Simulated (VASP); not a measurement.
Here is a VASP 6.6.1 calculation.

File INCAR:

```
SYSTEM = Sn
  PREC = Accurate
  ENCUT = 500
  EDIFF = 1E-6
  ISMEAR = 1
  SIGMA = 0.05
  LREAL = .FALSE.
  LASPH = .TRUE.
  NELM = 120
  ALGO = Normal
  ISIF = 2
  LWAVE = .FALSE.
  LCHARG = .FALSE.
  NBANDS = 13
  GGA_COMPAT = .FALSE.
```

The input KPOINTS:

```
Automatic mesh
0
G
  15 15 15
  0 0 0
```

POSCAR

```
Sn
1.0
    2.9932915454      0.0000000000      0.0000000000
    0.0000000000      2.9932915454      0.0000000000
    0.0000000000      0.0000000000      2.9932915454
Sn
1
Direct
    0.0000000000      0.0000000000      0.0000000000
```

Potentials or basis: VASP PAW LDA potentials, release 64 (Sn_d).

Launch:

```console
$ cat potpaw_LDA.64/Sn_d/POTCAR > POTCAR
$ mpirun -np 1 vasp_std > vasp.out
```

**Question.** What does it give for the pressure?

**Answer.** 0.6 GPa.

**Question.** What does it give for the band gap on the k mesh?

**Answer.** Zero (bands 7 and 8 overlap by 7.70 eV).

Caveat: spin-orbit coupling is left out, which moves the levels of the heavy elements.

The LDA single point behind this took 15 s of wall time on one MPI rank of Intel Xeon 8481C. The host was shared, so the time is rough.
